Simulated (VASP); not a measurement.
Input of a VASP 6.6.1 run:

The input INCAR:

```
SYSTEM = Zn15AgS16
PREC = Accurate ; ENCUT = 520
EDIFF = 1E-8 ; ISMEAR = -1
SIGMA = 0.01 ; LREAL = Auto
LASPH = .TRUE. ; NELM = 100
ALGO = Normal ; ISIF = 2
LWAVE = .FALSE. ; LCHARG = .FALSE.
GGA = PE ; LEFG = .TRUE.
NELECT = 288.0 ; NBANDS = 166
LUSENCCL = .FALSE.
```

File KPOINTS:

```
Automatic mesh
0
G
  3 3 2
  0 0 0
```

POSCAR

```
Zn15AgS16
1.0
    7.6454000000      0.0000000000      0.0000000000
   -3.8227000000      6.6211106220      0.0000000000
    0.0000000000      0.0000000000     12.5200000000
Zn Ag S
15 1 16
Direct
    0.0000000000      0.0000000000      0.0000000000
    0.0000000000      0.5000000000      0.0000000000
    0.5000000000      0.0000000000      0.0000000000
    0.5000000000      0.5000000000      0.0000000000
    0.0000000000      0.0000000000      0.5000000000
    0.0000000000      0.5000000000      0.5000000000
    0.5000000000      0.0000000000      0.5000000000
    0.5000000000      0.5000000000      0.5000000000
    0.1666666666      0.8333333334      0.2500000000
    0.6666666666      0.3333333334      0.2500000000
    0.6666666666      0.8333333334      0.2500000000
    0.3333333334      0.1666666666      0.7500000000
    0.3333333334      0.6666666666      0.7500000000
    0.8333333334      0.1666666666      0.7500000000
    0.8333333334      0.6666666666      0.7500000000
    0.1666666666      0.3333333334      0.2500000000
    0.0000000000      0.0000000000      0.1875000000
    0.0000000000      0.5000000000      0.1875000000
    0.5000000000      0.0000000000      0.1875000000
    0.5000000000      0.5000000000      0.1875000000
    0.0000000000      0.0000000000      0.6875000000
    0.0000000000      0.5000000000      0.6875000000
    0.5000000000      0.0000000000      0.6875000000
    0.5000000000      0.5000000000      0.6875000000
    0.1666666666      0.3333333334      0.4375000000
    0.1666666666      0.8333333334      0.4375000000
    0.6666666666      0.3333333334      0.4375000000
    0.6666666666      0.8333333334      0.4375000000
    0.3333333334      0.1666666666      0.9375000000
    0.3333333334      0.6666666666      0.9375000000
    0.8333333334      0.1666666666      0.9375000000
    0.8333333334      0.6666666666      0.9375000000
```

Potentials or basis: VASP PAW PBE potentials, release 64 (Zn, Ag, S).

The run is started by

```bash
$ cat potpaw_PBE.64/Zn/POTCAR potpaw_PBE.64/Ag/POTCAR potpaw_PBE.64/S/POTCAR > POTCAR
$ mpirun -np 1 vasp_std > vasp.out
```

Question: Predict the largest force.

Answer: 1.626 eV/Å.

Forces on the atoms (eV/Å):
```
Zn   0.000 -0.115  0.517
Zn  -0.100  0.057  0.517
Zn   0.000  0.000  0.192
Zn   0.100  0.057  0.517
Zn   0.000  0.331 -0.155
Zn   0.287 -0.166 -0.155
Zn   0.000  0.000 -0.102
Zn  -0.287 -0.166 -0.155
Zn  -0.321 -0.185 -0.370
Zn   0.000  0.371 -0.370
Zn   0.321 -0.185 -0.370
Zn  -0.025  0.014  0.083
Zn   0.000 -0.029  0.083
Zn   0.025  0.014  0.083
Zn   0.000  0.000  0.194
Ag   0.000  0.000  0.009
S    0.000 -1.351 -0.626
S   -1.170  0.676 -0.626
S    0.000  0.000 -0.051
S    1.170  0.676 -0.626
S    0.000 -0.057  0.045
S   -0.050  0.029  0.045
S    0.000  0.000 -0.025
S    0.050  0.029  0.045
S    0.000  0.000  1.626
S    0.019  0.011  0.160
S    0.000 -0.022  0.160
S   -0.019  0.011  0.160
S    0.019 -0.011 -0.153
S    0.000  0.022 -0.153
S   -0.019 -0.011 -0.153
S    0.000  0.000 -0.348
```

Caveat: the cell carries a net charge on a neutralising background, which shifts energy and pressure; without QUAD_EFG the Cq values of the log hold for a quadrupole moment of 1 mb, not for the nuclei.

Cost: the VASP run behind this (32 atoms in its input) took 4.3 min on one NVIDIA H100 GPU, with one MPI rank of AMD EPYC 7R13 (Zen 3). The host and GPU were shared with other jobs, which can slow a run.
